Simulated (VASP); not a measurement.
A run of VASP 6.6.1:

Contents of INCAR:

```
SYSTEM = TePtSe
PREC     = Accurate       ! precision mode
ENCUT    = 600            ! plane-wave cutoff, eV
EDIFF    = 1E-6           ! SCF threshold, eV
ISMEAR   = 0              ! smearing method
SIGMA    = 0.1            ! smearing width, eV
LREAL    = .FALSE.        ! projectors in reciprocal space
LASPH    = .TRUE.         ! aspherical terms in the spheres
NELM     = 100            ! most SCF steps
ALGO     = Normal         ! electronic algorithm
ISIF     = 3              ! what is computed and relaxed
LWAVE    = .FALSE.        ! write WAVECAR
LCHARG   = .FALSE.        ! write CHGCAR
GGA      = PS             ! functional
IBRION   = 2              ! ionic algorithm
NSW      = 100            ! ionic steps
EDIFFG   = -0.005         ! ionic threshold
```

KPOINTS

```
regular mesh
0
G
  12 12 8
  0 0 0
```

The input POSCAR:

```
TePtSe
1.0
    3.9076674072      0.0000000000      0.0000000000
   -1.9538337036      3.3841392442      0.0000000000
    0.0000000000      0.0000000000      5.3424144800
Te Pt Se
1 1 1
Direct
    0.0000000000      0.0000000000      0.2526146700
    0.3333333300      0.6666666700      0.9924856600
    0.6666666700      0.3333333300      0.7548986700
```

Potentials or basis: VASP PAW PBE potentials, release 64 (Te, Pt, Se).

Run with:

```console
$ cat potpaw_PBE.64/Te/POTCAR potpaw_PBE.64/Pt/POTCAR potpaw_PBE.64/Se/POTCAR > POTCAR
$ mpirun -np 1 vasp_std > vasp.out
```

Hardware: 1 thread of Intel(R) Xeon(R) 6975P-C (Granite Rapids) (shared host).

Task: How long does it take, and how much memory?

Result: It took 23 min on 1 thread of Intel(R) Xeon(R) 6975P-C (Granite Rapids), on a shared host, peak memory 0.4 GiB. Counts: scf iterations 115, k points 131, ion steps 19.
